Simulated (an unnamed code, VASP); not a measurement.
**MoS2: VASP beside the unnamed code**

INCAR

```
ALGO     = Normal         # electronic algorithm
EDIFF    = 1E-6           # SCF threshold, eV
ENCUT    = 520            # plane-wave cutoff, eV
GGA      = PS             # functional
ISIF     = 2              # what is computed and relaxed
ISMEAR   = -1             # smearing method
LASPH    = T              # aspherical terms in the spheres
LCHARG   = F              # write CHGCAR
LREAL    = F              # projectors in reciprocal space
LWAVE    = F              # write WAVECAR
NBANDS   = 20             # bands
NELM     = 60             # most SCF steps
PREC     = Accurate       # precision mode
SIGMA    = 0.15           # smearing width, eV
```

Contents of KPOINTS:

```
k-points
0
Gamma
  11 11 11
```

File POSCAR:

```
MoS2
1.0
    1.6267001181      0.9391759031      6.2738986704
   -1.6267001181      0.9391759031      6.2738986704
    0.0000000000     -1.8783518062      6.2738986704
Mo S
1 2
Direct
    0.0000000000      0.0000000000      0.0000000000
    0.7500000000      0.7500000000      0.7500000000
    0.2500000000      0.2500000000      0.2500000000
```

Input for the unnamed code:

```yaml
crystal:
  lattice:
    - [1.6267001180735416, 0.9391759031114609, 6.273898670400096]
    - [-1.6267001180735416, 0.9391759031114609, 6.273898670400096]
    - [0.0, -1.8783518062229219, 6.273898670400096]
  atoms:
    - { symbol: Mo, position: [0.0, 0.0, 0.0] }
    - { symbol: S, position: [0.75, 0.75, 0.75] }
    - { symbol: S, position: [0.25, 0.25, 0.25] }
basis:
  ecutwfc: 420.0
kpoints:
  mp_grid:
    grid: [11, 11, 11]
hamiltonian:
  xc: pbesol
scf:
  occupations:
    method: fermi_dirac
    width: 0.15
output:
  stress: true
```

Alike in both runs: task single point; functional PBEsol; k mesh 11 × 11 × 11; occupations fermi-dirac, width 0.15 eV; no spin polarisation.

|  | VASP | unnamed code |
| --- | --- | --- |
| version | VASP 6.6.1 | unnamed code |
| potentials or method | VASP PAW PBE potentials, release 64 (Mo_sv, S), cutoff 520 eV | plane waves, PAW |
| valence electrons in the cell | 26 | 26 |

The unnamed code gave:

* pressure (GPa): -7.1
* traceless stress, the component that is largest in VASP (GPa): 1.95

Q: Which values does VASP return?

A: Pressure (GPa): -7.1; traceless stress, the component that is largest in VASP (GPa): 1.97.

VASP's potentials were made for PBE, not for PBEsol.

Run times:

|  | VASP | unnamed code |
| --- | --- | --- |
| wall time | not given | 6.7 s |
| run on | 1 core | 1 thread |
| processor | AMD EPYC 9R45 (Zen 5) | Arm Neoverse V1 |
| launch command | `mpirun -np 1 vasp_std > vasp.out` | not recorded |

Each run was timed once on a host shared with other jobs, which can slow it. A run may also have computed things that aren't shown. The unnamed code was a development build.
